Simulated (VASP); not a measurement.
# Sb (Im-3m) in VASP: relaxation of cell and atoms with PBEsol

Aim: the relaxation of cell and atoms of Sb with PBEsol.

All numbers are computed with VASP 6.6.1; they aren't measurements. Logs are shortened: lines on timing, memory, paths and dates and some standing lists are left out, and cuts for length are marked.

### Step 1. The cell of the first run

It takes space group Im-3m (No. 229, cubic). Conventional cell: a = 3.743 Å, b = 3.743 Å, c = 3.743 Å, α = 90.00°, β = 90.00°, γ = 90.00°. Within 4.3 Å of Sb (site symmetry m-3m) lie 14 Sb at 3.24 to 3.74 Å.

This isn't the form of Sb at room conditions, which is rhombohedral.

### Step 2. Relaxation of cell and atoms, PBEsol

INCAR

```
PREC = Accurate
ENCUT = 600
EDIFF = 1E-6
ISMEAR = 0
SIGMA = 0.1
LREAL = False
LASPH = True
NELM = 80
ALGO = Fast
ISIF = 3
LWAVE = False
LCHARG = False
GGA = PS
IBRION = 2
NSW = 80
EDIFFG = -0.01
```

KPOINTS

```
regular mesh
0
Gamma
  16 16 16
```

POSCAR

```
Sb
1.0
   -1.8713599382      1.8713599382      1.8713599382
    1.8713599382     -1.8713599382      1.8713599382
    1.8713599382      1.8713599382     -1.8713599382
Sb
1
Direct
    0.0000000000      0.0000000000      0.0000000000
```

Potentials or basis: VASP PAW PBE potentials, release 64 (Sb).

Started as:

```sh
cat potpaw_PBE.64/Sb/POTCAR > POTCAR
mpirun -np 1 vasp_std > vasp.out
```

OUTCAR:

```text
PREC = Accurate
   ENCUT = 600
   EDIFF = 1E-6
   ISMEAR = 0
   LREAL = False
   LASPH = True
   NELM = 80
   ISIF = 3
   GGA = PS
   IBRION = 2
   NSW = 80
   EDIFFG = -0.01

 ion  position               nearest neighbor table
   1  0.000  0.000  0.000-

  LATTYP: Found a body centered cubic cell.
 ALAT       =     3.7427198764

  Lattice vectors:

 A1 = (  -1.8713599382,   1.8713599382,   1.8713599382)
 A2 = (   1.8713599382,  -1.8713599382,   1.8713599382)
 A3 = (   1.8713599382,   1.8713599382,  -1.8713599382)

Analysis of symmetry for initial positions (statically):
=====================================================================
 Subroutine PRICEL returns:
 Original cell was already a primitive cell.

 Routine SETGRP: Setting up the symmetry group for a
 body centered cubic supercell.

 Subroutine GETGRP returns: Found 48 space group operations
 (whereof 48 operations were pure point group operations)
 out of a pool of 48 trial point group operations.

The static configuration has the point symmetry O_h .

Analysis of symmetry for dynamics (positions and initial velocities):
=====================================================================
 Subroutine PRICEL returns:
 Original cell was already a primitive cell.

 Routine SETGRP: Setting up the symmetry group for a
 body centered cubic supercell.

 Subroutine GETGRP returns: Found 48 space group operations
 (whereof 48 operations were pure point group operations)
 out of a pool of 48 trial point group operations.

The dynamic configuration has the point symmetry O_h .

 Subroutine INISYM returns: Found 48 space group operations
 (whereof 48 operations are pure point group operations),
 and found     1 'primitive' translations

----------------------------------------------------------------------------------------

                                     Primitive cell

  volume of cell :      26.2139

  direct lattice vectors                    reciprocal lattice vectors
    -1.871359938  1.871359938  1.871359938     0.000000000  0.267185371  0.267185371
     1.871359938 -1.871359938  1.871359938     0.267185371  0.000000000  0.267185371
     1.871359938  1.871359938 -1.871359938     0.267185371  0.267185371  0.000000000

  length of vectors
     3.241290492  3.241290492  3.241290492     0.377857176  0.377857176  0.377857176

  position of ions in fractional coordinates (direct lattice)
     0.000000000  0.000000000  0.000000000
[... 84 lines left out ...]
   POTIM  = 0.5000    time-step for ionic-motion
   TEBEG  =    0.0;   TEEND  =   0.0 temperature during run
   PSTRESS=    0.0 pullay stress
   NELECT =       5.0000    total number of electrons
   NUPDOWN=      -1.0000    fix difference up-down
   EMIN   =  10.00;   EMAX   =-10.00  energy-range for DOS
   EFERMI =   0.00;   METHOD = LEGACY
   ISMEAR =     0;   SIGMA  =   0.10  broadening in eV -4-tet -1-fermi 0-gaus
   EFERMI_NEDOS =   21; number of points for ismear=-14 and -15
   IALGO  =     68    algorithm
   IMIX   =      4    mixing-type and parameters
     AMIX     =   0.40;   BMIX     =  1.00
     AMIX_MAG =   1.60;   BMIX_MAG =  1.00
  volume/ion in A,a.u.               =      26.21       176.90
  Fermi-wavevector in a.u.,A,eV,Ry     =   0.942369  1.780819 12.082772  0.888059
  Thomas-Fermi vector in A             =   2.069971
   LORBIT       =      0    0 simple, 1 ext, 2 COOP (PROOUT), +10 PAW based schemes
   GGA     = PS    functional components
   LHFCALC =     F    Hartree Fock is set to
   AEXX    =    0.0000 exact exchange contribution
   IVDW    =     0    specifies the selected vdW correction
   LEPSILON=     F    determine dielectric tensor
   LRPA    =     F    only Hartree local field effects (RPA)
 conjugate gradient relaxation of ions
 non-spin polarized calculation
 RMM-DIIS sequential band-by-band and
 Gauss-broadening in eV      SIGMA  =   0.10
  energy-cutoff  :      600.00
  volume of cell :       26.21
 maximum number of plane-waves:       911
 NGX is ok and might be reduce to    28
   NGX = 13   NGY = 13   NGZ = 13

--------------------------------------- Ionic step        1  -------------------------------------------

 number of electron       5.0000000 magnetization

 Free energy of the ion-electron system (eV)
  ---------------------------------------------------
  ext. energy  EPLUGINS =         0.00000000
  ---------------------------------------------------
  free energy    TOTEN  =        -4.38648662 eV

  energy without entropy =       -4.38295769  energy(sigma->0) =       -4.38472216

------------------------ aborting loop because EDIFF is reached ----------------------------------------

  FORCE on cell =-STRESS in cart. coord.  units (eV):
  Direction    XX          YY          ZZ          XY          YZ          ZX
  --------------------------------------------------------------------------------------
  -------------------------------------------------------------------------------------
  Total       -0.1208520     -0.1208520     -0.1208520      0.0000000     -0.0000000     -0.0000000
  in kB       -7.3863913     -7.3863913     -7.3863913      0.0000000     -0.0000000     -0.0000000
  external PRESSURE =      -7.3863913 kB  Pullay stress =       0.0000000 kB
[... 57 lines left out ...]
--------------------------------------- Ionic step        3  -------------------------------------------

 number of electron       5.0000000 magnetization

 Free energy of the ion-electron system (eV)
  ---------------------------------------------------
  ext. energy  EPLUGINS =         0.00000000
  ---------------------------------------------------
  free energy    TOTEN  =        -4.38712535 eV

  energy without entropy =       -4.38370657  energy(sigma->0) =       -4.38541596

 E-fermi :   8.7425     XC(G=0): -10.4945

 val. band max:        8.7349170727   @ k =  -0.4375   0.5000   0.3125
 cond. band min:       8.8253591757   @ k =   0.1250   0.1250   0.0625
 fundamental gap:      0.0904421031
 Fermi energy:         8.7424612679

 k-point     1 :       0.0000    0.0000    0.0000
  band No.  band energies     occupation
      1      -4.3568      2.00000
      2      14.5811      0.00000
      3      14.5811      0.00000
      4      14.5811      0.00000
      5      19.5439      0.00000
      6      19.5439      0.00000
[... 199 lines left out ...]
 k-point    24 :       0.2500    0.1875   -0.0000
  band No.  band energies     occupation
      1      -1.3323      2.00000
      2       5.9733      2.00000
      3       8.4101      2.00000
      4      11.9123      0.00000
      5      17.0838      0.00000
      6      18.4632      0.00000

 [... further k-points ...]
[... 5 lines left out ...]
  --------------------------------------------------------------------------------------
  -------------------------------------------------------------------------------------
  Total        0.0001964      0.0001964      0.0001964      0.0000000      0.0000000     -0.0000000
  in kB        0.0121313      0.0121313      0.0121313      0.0000000      0.0000000     -0.0000000
  external PRESSURE =       0.0121313 kB  Pullay stress =       0.0000000 kB
[... 16 lines left out ...]
  FREE ENERGIE OF THE ION-ELECTRON SYSTEM (eV)
  ---------------------------------------------------
  free  energy   TOTEN  =        -4.3871253517 eV

  energy  without entropy=       -4.3837065721  energy(sigma->0) =       -4.38541596

 reached required accuracy - stopping structural energy minimisation
```

OSZICAR:

```text
N       E                     dE             d eps       ncg     rms          rms(c)
DAV:   1     0.875511534223E+01    0.87551E+01   -0.18169E+03  1752   0.623E+02
DAV:   2    -0.419988412946E+01   -0.12955E+02   -0.12502E+02  2502   0.790E+01
[... 17 lines left out ...]
   2 F= -.43868752E+01 E0= -.43851969E+01  d E =-.388574E-03
       N       E                     dE             d eps       ncg     rms          rms(c)
DAV:   1    -0.438741042255E+01   -0.53508E-03   -0.89551E-03  1926   0.553E-01    0.794E-02
RMM:   2    -0.438722424020E+01    0.18618E-03   -0.11920E-04  1740   0.990E-02    0.452E-02
RMM:   3    -0.438712500517E+01    0.99235E-04   -0.13666E-04  1740   0.788E-02    0.838E-03
RMM:   4    -0.438712535170E+01   -0.34653E-06   -0.60519E-06  1739   0.239E-02
   3 F= -.43871254E+01 E0= -.43854160E+01  d E =-.638729E-03
```

Run time: 19 s. Hardware: 1 thread of Intel Xeon 6975P-C (Granite Rapids), shared host; peak memory 0.18 GiB.

Results:

```
Free energy                           : -4.3871 eV
Relaxed volume                        : 25.93 Å³/atom
Relaxed cell                          : a = 3.230 Å, b = 3.230 Å, c = 3.230 Å, α = 109.47°, β = 109.47°, γ = 109.47°
Space group after relaxing (to 0.1 Å) : Im-3m (No. 229)
Energy gained by relaxing             : 0.6 meV/atom
Ionic steps                           : 3
Pressure after relaxing               : 0.0 GPa
Band gap on the k mesh                : zero (an odd number of electrons rules out a gap without spin polarisation)
```

Step by step:
```tsv
step	energy change (eV)	largest force (eV/Å)	pressure (GPa)	volume (Å³)
1	0.0000	0.0000	-0.74	26.21
2	-0.0004	0.0000	0.47	25.76
3	-0.0006	0.0000	0.00	25.93
```

Final structure:
```
CELL_PARAMETERS angstrom
-1.86468 1.86468 1.86468
1.86468 -1.86468 1.86468
1.86468 1.86468 -1.86468
ATOMIC_POSITIONS crystal
Sb 0.00000 0.00000 0.00000
```

Levels at points of the mesh, in eV from the Fermi level:
| k point | band 1 | band 2 | band 3 | band 4 | band 5 | band 6 |
| --- | --- | --- | --- | --- | --- | --- |
| (0.00, 0.00, 0.00) | -13.10 | 5.84 | 5.84 | 5.84 | 10.80 | 10.80 |
| (0.50, 0.00, 0.00) | -8.83 | -5.78 | 1.83 | 3.91 | 6.60 | 7.05 |
| (0.50, 0.50, 0.50) | -5.37 | -2.03 | -2.03 | -2.03 | 2.93 | 2.93 |

Caveat: the PAW data sets were made with another functional, which shifts forces and pressure a little; spin-orbit coupling is left out, which moves the levels of the heavy elements.
